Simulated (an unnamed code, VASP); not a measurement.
**Two plane-wave programs on Ru**

```
Ru
1.0
     2.89720    0.00000    0.00000
    -1.44860    2.50905    0.00000
     0.00000    0.00000    3.66419
Ru
2
Direct
  0.33333 0.66667 0.25000
  0.66667 0.33333 0.75000
```

Alike in both runs: task single point; functional PBEsol; k mesh 30 × 30 × 16; occupations gaussian, width 0.15 eV; no spin polarisation.

|  | VASP | unnamed code |
| --- | --- | --- |
| version | VASP 6.6.1 | unnamed code |
| potentials or method | VASP PAW PBE potentials, release 64 (Ru_pv) | scalar-relativistic, plane waves, PAW |
| plane-wave cutoff (eV) | 520 | 420 |
| valence electrons in the cell | 28 | 32 |

The unnamed code gave:

```
gap on the k mesh at the Fermi level (eV)                     : none
pressure (GPa)                                                : 18.6
traceless stress, the component that is largest in VASP (GPa) : 48.13
```

Question: Which values does VASP return?

Answer: gap on the k mesh at the Fermi level (eV): none; pressure (GPa): 18.8; traceless stress, the component that is largest in VASP (GPa): 48.29.

VASP's potentials were made for PBE, not for PBEsol. A gap of «none» marks a metal or a gap that the smearing closes. VASP's potentials hold 28 valence electrons a cell and the unnamed code's 32, so a difference there can come from the potentials and not from the codes.

Cost of the runs:

- unnamed code: 22 s of wall time on 1 thread of an Arm Neoverse V1, started by `dft run input.yaml --threads 1 --pin off --max-ram 2560MiB --backend cpu --events-out ev --progress --plain --runs-dir out`.

Each time is that of a single run on a shared host, so it is rough. A run may also have computed things that aren't shown. The unnamed code was a development build. These times show the scale of the cost.
